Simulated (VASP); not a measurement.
# Be4TeSe3: single point with PBE

The system is Be4TeSe3.

```xyz
8
Lattice="-2.6521 2.6521 5.2967 2.6521 -2.6521 5.2967 2.6521 2.6521 -5.2967" Properties=species:S:1:pos:R:3 pbc="T T T"
Be   -1.2556    1.2556    6.6733
Be    1.2556   -1.2556    6.6733
Be    1.3964    1.3964   -1.3766
Be    1.2556    1.2556    3.9201
Te    0.0000    0.0000    0.0000
Se    2.6521    0.0000    2.6484
Se    0.0000    2.6521    2.6484
Se    0.0000    0.0000    5.2967
```

```json
{
 "Program": "VASP 6.6.1",
 "Task": "single point",
 "Functional": "PBE",
 "Potentials or basis": "VASP PAW PBE potentials, release 64 (Be, Te, Se)",
 "Cutoff": "600 eV",
 "k mesh": "8 × 8 × 8",
 "Occupations": "gaussian, width 0.01 eV",
 "Spin": "no spin polarisation",
 "Dipole correction": "no",
 "Further INCAR settings": "ALGO = Normal; EDIFF = 1e-06; NBANDS = 26"
}
```

- Pressure: 0.2 GPa
- Largest force: 0.007 eV/Å
- Band gap on the k mesh: 2.32 eV

Forces on the atoms (eV/Å):
```
Be   0.004 -0.004  0.005
Be  -0.004  0.004  0.005
Be   0.004  0.004 -0.005
Be  -0.004 -0.004 -0.005
Te   0.000  0.000  0.000
Se   0.000  0.000  0.000
Se   0.000  0.000  0.000
Se   0.000  0.000  0.000
```

Levels at points of the mesh, in eV from the valence-band top:
| k point | band 14 | band 15 | band 16 | band 17 | band 18 | band 19 |
| --- | --- | --- | --- | --- | --- | --- |
| (0.00, 0.00, 0.00) | -0.02 | 0.00 | 0.00 | 2.32 | 3.70 | 4.05 |
| (0.50, 0.00, 0.00) | -1.89 | -1.51 | -0.84 | 4.20 | 4.58 | 4.90 |
| (0.50, 0.50, 0.00) | -0.97 | -0.72 | -0.57 | 3.58 | 3.99 | 4.45 |
| (0.50, 0.50, 0.50) | -1.98 | -1.22 | -1.22 | 2.35 | 2.49 | 3.24 |

Wall time 9.6 min on 1 thread of Oxide Virtual Turin-like Processor, with other jobs on the host, peak memory 0.53 GiB.

Caveat: spin-orbit coupling is left out, which moves the levels of the heavy elements. A k mesh can miss the band edges.
